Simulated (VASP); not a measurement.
**N2: single point with PBE+D3(BJ)**

The system is N2, in a box.

```
N
1.0
     7.83888    0.00000    0.00000
     0.00000    7.83888    0.00000
     0.00000    0.00000   25.76866
N
2
Direct
  0.50000 0.75000 0.70604
  0.50000 0.75000 0.74885
```

| Item | Value |
| --- | --- |
| Program | VASP 6.6.1 |
| Task | single point |
| Functional | PBE |
| Dispersion | D3(BJ) |
| Potentials or basis | VASP PAW PBE potentials, release 64 (N) |
| Cutoff | 520 eV |
| k mesh | 4 × 4 × 1 |
| Occupations | gaussian, width 0.1 eV |
| Spin | no spin polarisation |

```json
{
 "Largest force": "1.597 eV/Å",
 "Gap between the frontier levels": "8.18 eV",
 "Dispersion energy per atom": "-0.006 eV",
 "Ionisation potential of the upper face": "10.27 eV"
}
```

Forces on the atoms (eV/Å):
```
N    0.000  0.000 -1.597
N    0.000  0.000  1.597
```

Levels at points of the mesh, in eV from the valence-band top:
| k point | band 2 | band 3 | band 4 | band 5 | band 6 | band 7 | band 8 | band 9 |
| --- | --- | --- | --- | --- | --- | --- | --- | --- |
| (0.00, 0.00, 0.00) | -3.27 | -1.42 | -1.42 | 0.00 | 8.19 | 8.19 | 9.83 | 10.29 |
| (0.50, 0.00, 0.00) | -3.27 | -1.42 | -1.42 | 0.00 | 8.18 | 8.19 | 10.38 | 10.45 |
| (0.50, 0.50, 0.00) | -3.27 | -1.42 | -1.42 | 0.00 | 8.18 | 8.18 | 10.87 | 10.87 |

It took 5.1 min on 1 thread of Intel(R) Xeon(R) Processor (Emerald Rapids) (shared host), peak memory 1.1 GiB.

Caveat: the standard files for N, O and F lose accuracy on very short bonds.
